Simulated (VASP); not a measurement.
# CuSi7O16 (a cell with a defect) in VASP: further runs

The runs below take CuSi7O16 (a cell with a defect) through single point, with PBE.

Program: VASP 6.6.1. These are calculated values, not measurements. Logs are shortened: lines on timing, memory, paths and dates and some standing lists are left out, and cuts for length are marked.

## 1. The cell of the first run

The cell holds a defect, 24 atoms: a = 8.726 Å, b = 8.726 Å, c = 7.186 Å, α = 65.69°, β = 65.69°, γ = 48.63°.

## 2. Single point, PBE, collinear spin

The input, INCAR:

```
SYSTEM = CuSi7O16
PREC = Accurate
ENCUT = 520
EDIFF = 1E-6
ISMEAR = -1
SIGMA = 0.01
LREAL = .False.
LASPH = .True.
NELM = 200
ALGO = Normal
ISIF = 2
LWAVE = .False.
LCHARG = .False.
ISPIN = 2
MAGMOM = 0 0 0 0 0 0 0 0.99 0 0.01 0.2 0.02 0.01 0 0 0.19 0.02 0.2 0.02 0.01 0.19 0 0.01 0.02
LORBIT = 11
NUPDOWN = 2.0
LMAXMIX = 4
GGA = PE
NELECT = 136.0
NBANDS = 90
GGA_COMPAT = .False.
```

The input, KPOINTS:

```
Automatic mesh
0
Gamma
  1 1 1
  0 0 0
```

The input, POSCAR:

```
CuSi7O16
1.0
    0.0000000000      5.0813926894      7.0944098913
    5.0813926894      0.0000000000      7.0944098913
    5.0813926894      5.0813926894      0.0000000000
Si Cu O
7 1 16
Direct
    0.2604025356      0.2467707940      0.4470739483
    0.7422332367      0.7507385976      0.9537850638
    0.0579908340      0.6847090227      0.1401173606
    0.5845323072      0.1680305061      0.6149321945
    0.4169721955      0.8302687139      0.3674297364
    0.9441319711      0.3125003601      0.8819839673
    0.0004871788     -0.0010636170      0.3076650491
    0.5003234772      0.4993054233      0.7905070674
    0.1323403600      0.2206143556      0.6825713263
    0.5512643927      0.7622173742      0.1406387019
    0.4467865127      0.3369894087      0.7597896659
    0.9608092889      0.8543543829      0.2755118364
    0.4520237491      0.2353523571      0.4526751121
    0.8729212075      0.7753973076      1.0328299675
    0.2041653783      0.8514957507      0.4123385438
    0.7459780779      0.3334704737      0.8878723590
    0.0391030462      0.1436927742      0.0909742569
    0.5533437074      0.6620867595      0.5446136744
    0.3529980581      0.0606886170      0.3418043488
    0.8931214278      0.5306484273      0.8793953894
    0.2581154859      0.6625368923      0.9722305558
    0.7981383429      0.1459816848      0.4696944810
    0.1075023074      0.4670644533      0.3049731648
    0.6482650529      0.9376504311      0.7560322405
```

Potentials or basis: VASP PAW PBE potentials, release 64 (Si, Cu, O).

Started as:

```console
> cat potpaw_PBE.64/Si/POTCAR potpaw_PBE.64/Cu/POTCAR potpaw_PBE.64/O/POTCAR > POTCAR
> mpirun -np 1 vasp_gam > vasp.out
```

OUTCAR:

```text
SYSTEM = CuSi7O16
   PREC = Accurate
   ENCUT = 520
   EDIFF = 1E-6
   ISMEAR = -1
   LREAL = .False.
   LASPH = .True.
   NELM = 200
   ISIF = 2
   ISPIN = 2
   LORBIT = 11
   NUPDOWN = 2.0
   GGA = PE
   NELECT = 136.0

 ion  position               nearest neighbor table
   1  0.260  0.247  0.447-   9 1.62  23 1.62  19 1.62  13 1.62   4 3.08   5 3.15
   2  0.742  0.751  0.954-  14 1.62  20 1.62  24 1.62  10 1.62   5 3.09
   3  0.058  0.685  0.140-  21 1.60  14 1.63  23 1.64  12 1.64   7 3.10
   4  0.585  0.168  0.615-  11 1.61  24 1.64  13 1.64  22 1.64   7 3.04   1 3.08
   5  0.417  0.830  0.367-  18 1.61  19 1.64  10 1.64  15 1.64   7 3.04   2 3.09   1 3.15
   6  0.944  0.313  0.882-  16 1.60   9 1.63  20 1.64  17 1.64   7 3.11
   7  0.000  0.999  0.308-  17 1.63  12 1.63  15 1.63  22 1.63   4 3.04   5 3.04   3 3.10   6 3.11

   8  0.500  0.499  0.791-  16 1.87  21 1.87  18 1.87  11 1.87
   9  0.132  0.221  0.683-   1 1.62   6 1.63
  10  0.551  0.762  0.141-   2 1.62   5 1.64
  11  0.447  0.337  0.760-   4 1.61   8 1.87
  12  0.961  0.854  0.276-   7 1.63   3 1.64
  13  0.452  0.235  0.453-   1 1.62   4 1.64
  14  0.873  0.775  0.033-   2 1.62   3 1.63
[... 8 lines left out ...]
  23  0.108  0.467  0.305-   1 1.62   3 1.64
  24  0.648  0.938  0.756-   2 1.62   4 1.64

  LATTYP: Found a body centered tetragonal cell.
 ALAT       =     7.1861744571
 C/A-ratio  =     1.9744608021

  Lattice vectors:

 A1 = (  -5.0813926894,   0.0000000000,   7.0944098913)
 A2 = (   5.0813926894,   0.0000000000,   7.0944098913)
 A3 = (   0.0000000000,   5.0813926894,  -7.0944098913)

Analysis of symmetry for initial positions (statically):
=====================================================================
 Subroutine PRICEL returns:
 Original cell was already a primitive cell.

 Routine SETGRP: Setting up the symmetry group for a
 body centered tetragonal supercell.

 Subroutine GETGRP returns: Found  1 space group operations
 (whereof  1 operations were pure point group operations)
 out of a pool of 16 trial point group operations.

The static configuration has the point symmetry C_1 .

Analysis of symmetry for dynamics (positions and initial velocities):
=====================================================================
 Subroutine PRICEL returns:
 Original cell was already a primitive cell.

 Routine SETGRP: Setting up the symmetry group for a
 body centered tetragonal supercell.

 Subroutine GETGRP returns: Found  1 space group operations
 (whereof  1 operations were pure point group operations)
 out of a pool of 16 trial point group operations.

The dynamic configuration has the point symmetry C_1 .

Analysis of structural, dynamic, and magnetic symmetry:
=====================================================================
 Subroutine PRICEL returns:
 Original cell was already a primitive cell.

 Routine SETGRP: Setting up the symmetry group for a
 body centered tetragonal supercell.

 Subroutine GETGRP returns: Found  1 space group operations
 (whereof  1 operations were pure point group operations)
 out of a pool of 16 trial point group operations.

The overall configuration has the point symmetry C_1 .

 Subroutine INISYM returns: Found  1 space group operations
 (whereof  1 operations are pure point group operations),
 and found     1 'primitive' translations

----------------------------------------------------------------------------------------

                                     Primitive cell

  volume of cell :     366.3632

  direct lattice vectors                    reciprocal lattice vectors
     0.000000000  5.081392689  7.094409891    -0.098398221  0.098398221  0.070478025
     5.081392689  0.000000000  7.094409891     0.098398221 -0.098398221  0.070478025
     5.081392689  5.081392689  0.000000000     0.098398221  0.098398221 -0.070478025

  length of vectors
     8.726465686  8.726465686  7.186174457     0.155985806  0.155985806  0.155985806

  position of ions in fractional coordinates (direct lattice)
     0.260402536  0.246770794  0.447073948
     0.742233237  0.750738598  0.953785064
     0.057990834  0.684709023  0.140117361
     0.584532307  0.168030506  0.614932194
     0.416972196  0.830268714  0.367429736
     0.944131971  0.312500360  0.881983967
[... 16 lines left out ...]
     0.107502307  0.467064453  0.304973165
     0.648265053  0.937650431  0.756032240

  ion indices of the primitive-cell ions
   primitive index   ion index
                 1           1
                 2           2
                 3           3
                 4           4
                 5           5
                 6           6
[... 16 lines left out ...]
                23          23
                24          24

----------------------------------------------------------------------------------------

 KPOINTS: Automatic mesh

Automatic generation of k-mesh.
 Grid dimensions read from file:
 generate k-points for:    1    1    1

 Generating k-lattice:

  Cartesian coordinates                     Fractional coordinates (reciprocal lattice)
    -0.098398221  0.098398221  0.070478025     1.000000000  0.000000000  0.000000000
     0.098398221 -0.098398221  0.070478025     0.000000000  1.000000000  0.000000000
     0.098398221  0.098398221 -0.070478025    -0.000000000 -0.000000000  1.000000000

  Length of vectors
     0.155985806  0.155985806  0.155985806

  Shift w.r.t. Gamma in fractional coordinates (k-lattice)
     0.000000000  0.000000000  0.000000000

 Subroutine IBZKPT returns following result:
 ===========================================

 Found      1 irreducible k-points:

 Following reciprocal coordinates:
            Coordinates               Weight
  0.000000  0.000000  0.000000      1.000000
   k-points           NKPTS =      1   k-points in BZ     NKDIM =      1   number of bands    NBANDS=     90
   number of dos      NEDOS =    301   number of ions     NIONS =     24
   total plane-waves  NPLWV = 264600
   dimension x,y,z NGX =    70 NGY =   70 NGZ =   54
   dimension x,y,z NGXF=   140 NGYF=  140 NGZF=  108
   ions per type =               7   1  16
   NGX,Y,Z   is equivalent  to a cutoff of  13.34, 13.34, 12.49 a.u.
   NGXF,Y,Z  is equivalent  to a cutoff of  26.67, 26.67, 24.98 a.u.
 SYSTEM =  CuSi7O16
   PREC   = accura    normal or accurate (medium, high low for compatibility)
   ISTART =      0    job   : 0-new  1-cont  2-samecut
   ICHARG =      2    charge: 1-file 2-atom 10-const
   ISPIN  =      2    spin polarized calculation?
   LNONCOLLINEAR =      F non collinear calculations
   LSORBIT =      F    spin-orbit coupling
   LASPH  =      T    aspherical Exc in radial PAW
   ENCUT  =  520.0 eV  38.22 Ry    6.18 a.u.  16.23 16.23 13.36*2*pi/ulx,y,z
   NELM   =    200;   NELMIN=  2; NELMDL= -5     # of ELM steps
   EDIFF  = 0.1E-05   stopping-criterion for ELM
   LREAL  =      F    real-space projection
[... 7 lines left out ...]
   TEBEG  =    0.0;   TEEND  =   0.0 temperature during run
   PSTRESS=    0.0 pullay stress
   NELECT =     136.0000    total number of electrons
   NUPDOWN=       2.0000    fix difference up-down
   EMIN   =  10.00;   EMAX   =-10.00  energy-range for DOS
   EFERMI =   0.00;   METHOD = LEGACY
   ISMEAR =    -1;   SIGMA  =   0.01  broadening in eV -4-tet -1-fermi 0-gaus
   EFERMI_NEDOS =   21; number of points for ismear=-14 and -15
   IALGO  =     38    algorithm
   IMIX   =      4    mixing-type and parameters
     AMIX     =   0.40;   BMIX     =  1.00
     AMIX_MAG =   1.60;   BMIX_MAG =  1.00
  volume/ion in A,a.u.               =      15.27       103.01
  Fermi-wavevector in a.u.,A,eV,Ry     =   1.176568  2.223392 18.834727  1.384313
  Thomas-Fermi vector in A             =   2.312930
   LORBIT       =     11    0 simple, 1 ext, 2 COOP (PROOUT), +10 PAW based schemes
   GGA     = PE    functional components
   LHFCALC =     F    Hartree Fock is set to
   AEXX    =    0.0000 exact exchange contribution
   IVDW    =     0    specifies the selected vdW correction
   LEPSILON=     F    determine dielectric tensor
   LRPA    =     F    only Hartree local field effects (RPA)
 spin polarized calculation
  energy-cutoff  :      520.00
  volume of cell :      366.36
 maximum number of plane-waves:      4932
 NGX is ok and might be reduce to    70

 number of electron     136.0000012 magnetization       2.0000026

 Free energy of the ion-electron system (eV)
  ---------------------------------------------------
  ext. energy  EPLUGINS =         0.00000000
  ---------------------------------------------------
  free energy    TOTEN  =      -177.49270360 eV

  energy without entropy =     -177.49270360  energy(sigma->0) =     -177.49270360

 E-fermi :   0.7783     XC(G=0):  -8.2645

 val. band max:        0.5219956554   @ k =   0.0000   0.0000   0.0000
 cond. band min:       1.0274277469   @ k =   0.0000   0.0000   0.0000
 fundamental gap:      0.5054320916
 Fermi energy:         0.4399120576

 spin component 1

 k-point     1 :       0.0000    0.0000    0.0000
  band No.  band energies     occupation
      1     -19.7181      1.00000
      2     -18.9767      1.00000
      3     -18.9745      1.00000
      4     -18.8284      1.00000
      5     -18.7993      1.00000
      6     -18.7874      1.00000
[... 72 lines left out ...]
     79       9.0075      0.00000
     80       9.0274      0.00000
 Fermi energy:         0.7783165174

 spin component 2

 k-point     1 :       0.0000    0.0000    0.0000
  band No.  band energies     occupation
      1     -19.6975      1.00000
      2     -18.9633      1.00000
      3     -18.9628      1.00000
      4     -18.7963      1.00000
      5     -18.7692      1.00000
      6     -18.7543      1.00000
[... 72 lines left out ...]
     79       9.0444      0.00000
     80       9.0731      0.00000
 [bands above 80 left out]

------------------------ aborting loop because EDIFF is reached ----------------------------------------

  FORCE on cell =-STRESS in cart. coord.  units (eV):
  Direction    XX          YY          ZZ          XY          YZ          ZX
  --------------------------------------------------------------------------------------
  -------------------------------------------------------------------------------------
  Total        7.4752552      7.4742111      9.5311804     -0.3257601      1.1700345     -1.3410860
  in kB       32.6907447     32.6861788     41.6817056     -1.4246122      5.1167883     -5.8648300
  external PRESSURE =      35.6862097 kB  Pullay stress =       0.0000000 kB

 VOLUME and BASIS-vectors are now :
 -----------------------------------------------------------------------------
  energy-cutoff  :      520.00
  volume of cell :      366.36
      direct lattice vectors                 reciprocal lattice vectors
     0.000000000  5.081392689  7.094409891    -0.098398221  0.098398221  0.070478025
     5.081392689  0.000000000  7.094409891     0.098398221 -0.098398221  0.070478025
     5.081392689  5.081392689  0.000000000     0.098398221  0.098398221 -0.070478025

 POSITION                                       TOTAL-FORCE (eV/Angst)
 -----------------------------------------------------------------------------------
      3.52570      3.59497      3.59810        -0.000364     -0.033431     -0.016367
      8.66135      8.61813     10.59175        -0.028731      0.001960      0.007512
      4.19127      1.00667      5.26902         0.076028     -0.039177     -0.053298
      3.97854      6.09495      5.33899        -0.045290     -0.017506      0.030491
      6.08598      3.98585      8.84844        -0.030700     -0.048055     -0.031095
      6.06964      9.27921      8.91506        -0.034532      0.058778      0.038751
[... 16 lines left out ...]
      3.92303      2.09595      4.07621        -0.009242      0.024794      0.008648
      8.60627      7.13579     11.25113        -0.005966      0.010942     -0.007580
 -----------------------------------------------------------------------------------
    total drift:                                0.000128      0.001545     -0.001401

  FREE ENERGIE OF THE ION-ELECTRON SYSTEM (eV)
  ---------------------------------------------------
  free  energy   TOTEN  =      -177.4927036045 eV

  energy  without entropy=     -177.4927036045  energy(sigma->0) =     -177.49270360

 total charge

# of ion       s       p       d       tot
------------------------------------------
    1        0.641   0.990   0.000   1.632
    2        0.641   0.990   0.000   1.631
    3        0.648   0.991   0.000   1.639
    4        0.651   0.989   0.000   1.641
    5        0.651   0.990   0.000   1.642
    6        0.648   0.992   0.000   1.640
[... 16 lines left out ...]
   23        1.546   3.694   0.000   5.240
   24        1.547   3.690   0.000   5.237
--------------------------------------------------
tot         29.740  65.832   8.950 104.522

 magnetization (x)

# of ion       s       p       d       tot
------------------------------------------
    1       -0.000  -0.000   0.000  -0.000
    2       -0.000  -0.000   0.000  -0.000
    3       -0.001   0.000   0.000  -0.000
    4        0.001   0.002   0.000   0.002
    5        0.001   0.002   0.000   0.002
    6       -0.001   0.001   0.000   0.000
[... 16 lines left out ...]
   23       -0.000   0.005   0.000   0.005
   24        0.000   0.015   0.000   0.016
--------------------------------------------------
tot          0.016   0.888   0.888   1.792
```

It took 3.7 min on 1 thread of Intel Xeon (Emerald Rapids), shared host; peak memory 0.76 GiB.

What came out:

* Free energy: -177.4927 eV
* Largest force: 0.101 eV/Å
* Net moment: 2.00 μB per cell
* Site moments: Si -0.00, +0.00 (each value once); Cu +0.90; O +0.00, +0.01, +0.20, +0.02, -0.00, +0.19 (each value once) μB
* Valence electrons inside the program's atomic spheres: Si 1.63, 1.64 (each value once); Cu 9.86; O 5.25, 5.24, 5.08, 5.23, 5.10 (each value once)

Forces on the atoms (eV/Å):
```
Si   0.000 -0.033 -0.016
Si  -0.029  0.002  0.008
Si   0.076 -0.039 -0.053
Si  -0.045 -0.018  0.030
Si  -0.031 -0.048 -0.031
Si  -0.035  0.059  0.039
Si   0.025  0.030 -0.005
Cu  -0.012 -0.010  0.008
O    0.009 -0.008  0.008
O    0.033  0.007  0.006
O    0.020 -0.027 -0.036
O   -0.026 -0.014 -0.009
O    0.006  0.032 -0.011
O    0.007  0.027 -0.003
O    0.015  0.000 -0.009
O    0.008  0.032 -0.032
O   -0.001 -0.025  0.012
O   -0.022  0.026  0.038
O    0.022 -0.008  0.020
O    0.016 -0.020  0.002
O   -0.017 -0.004  0.034
O   -0.004  0.002  0.002
O   -0.009  0.025  0.009
O   -0.006  0.011 -0.008
```

Caveat: the k points lie up to 0.98 Å⁻¹ apart, too coarse for converged energies, forces and pressures; the cell carries a net charge on a neutralising background, which shifts energy and pressure; the cell is charged against a uniform background, so pressure and absolute levels hang on convention; the total moment is fixed, so each spin has its own Fermi level and the state may be an excited one.

## 3. Single point, PBE, collinear spin

The input, INCAR:

```
SYSTEM = CuSi7O16
  PREC = Accurate
  ENCUT = 520
  EDIFF = 1E-6
  ISMEAR = -1
  SIGMA = 0.01
  LREAL = .False.
  LASPH = .True.
  NELM = 200
  ALGO = Normal
  ISIF = 2
  LWAVE = .False.
  LCHARG = .False.
  ISPIN = 2
  MAGMOM = 0 0 0 0 0 0 0 0.71 0 0 0.05 0.01 0 0 0 0.07 0.01 0.05 0 0 0.07 0 0 0
  LORBIT = 11
  NUPDOWN = 1.0
  LMAXMIX = 4
  GGA = PE
  NBANDS = 90
  NELECT = 137.0
  GGA_COMPAT = .False.
```

The input, KPOINTS:

```
regular mesh
0
Gamma
  1 1 1
  0 0 0
```

The input, POSCAR:

```
CuSi7O16
1.0
    0.0000000000      5.0813926894      7.0944098913
    5.0813926894      0.0000000000      7.0944098913
    5.0813926894      5.0813926894      0.0000000000
Si Cu O
7 1 16
Direct
    0.2629040257      0.2509187467      0.4445052409
    0.7370583308      0.7474291870      0.9589198608
    0.0568684414      0.6934999580      0.1311937511
    0.5888599482      0.1590102724      0.6223272411
    0.4117415636      0.8379826867      0.3716344211
    0.9432836884      0.3041332792      0.8832539696
    0.0003865446     -0.0016724019      0.3089180468
    0.5001222726      0.4983946666      0.7951517468
    0.1366890214      0.2295634684      0.6817338669
    0.5356754476      0.7767749454      0.1387158228
    0.4548940087      0.3129124754      0.7768209462
    0.9557494018      0.8589742584      0.2750010468
    0.4638195543      0.2228401957      0.4516983476
    0.8631091356      0.7702269039      1.0471482336
    0.2023442083      0.8504192708      0.4159747723
    0.7631794749      0.3068911636      0.8766607078
    0.0452636638      0.1369644247      0.0905146525
    0.5469065505      0.6822969001      0.5449651428
    0.3327049093      0.0779883503      0.3357800071
    0.8813983692      0.5224880747      0.8984860487
    0.2371169290      0.6908187909      0.9476185447
    0.7983739328      0.1464704059      0.4698633004
    0.1186194076      0.4743293279      0.3014673256
    0.6679354471      0.9184347091      0.7457338206
```

Potentials or basis: VASP PAW PBE potentials, release 64 (Si, Cu, O).

Started as:

```console
> cat potpaw_PBE.64/Si/POTCAR potpaw_PBE.64/Cu/POTCAR potpaw_PBE.64/O/POTCAR > POTCAR
> mpirun -np 1 vasp_gam > vasp.out
```

Wall time 6.6 min (1 thread of Intel Xeon (Emerald Rapids), shared host); peak memory 0.77 GiB.

It converged, with:

| Quantity | Value |
| --- | --- |
| Free energy | -176.1934 eV |
| Largest force | 0.103 eV/Å |
| Net moment | 1.00 μB per cell |
| Site moments | Si -0.00, +0.00 (each value once); Cu +0.66; O +0.00, +0.05, +0.01, -0.00, +0.07 (each value once) μB |
| Valence electrons inside the program's atomic spheres | Si 1.65, 1.66 (each value once); Cu 9.84; O 5.26, 5.24, 5.12, 5.25, 5.23, 5.13, 5.11 (each value once) |

Forces in eV/Å, atoms in the order of the input:
```
Si  -0.005 -0.025 -0.015
Si  -0.020  0.001  0.002
Si   0.050 -0.029 -0.086
Si  -0.050 -0.039  0.023
Si  -0.044 -0.045 -0.014
Si  -0.022  0.042  0.074
Si   0.032  0.034 -0.008
Cu  -0.020 -0.016  0.013
O    0.018 -0.007 -0.008
O    0.050  0.008  0.005
O    0.047 -0.013 -0.012
O   -0.027 -0.015  0.011
O    0.011  0.047 -0.014
O   -0.002  0.035  0.004
O    0.009 -0.004  0.012
O    0.008 -0.022 -0.044
O   -0.004 -0.022 -0.005
O   -0.010  0.050  0.000
O    0.015 -0.011  0.026
O    0.013 -0.015  0.000
O   -0.038  0.010  0.054
O   -0.010  0.004 -0.011
O   -0.007  0.018  0.011
O    0.003  0.014 -0.019
```

Caveat: the k points lie up to 0.98 Å⁻¹ apart, too coarse for converged energies, forces and pressures; the cell carries a net charge on a neutralising background, which shifts energy and pressure; the cell is charged against a uniform background, so pressure and absolute levels hang on convention; the total moment is fixed, so each spin has its own Fermi level and the state may be an excited one.

[end of part 1 of 2]
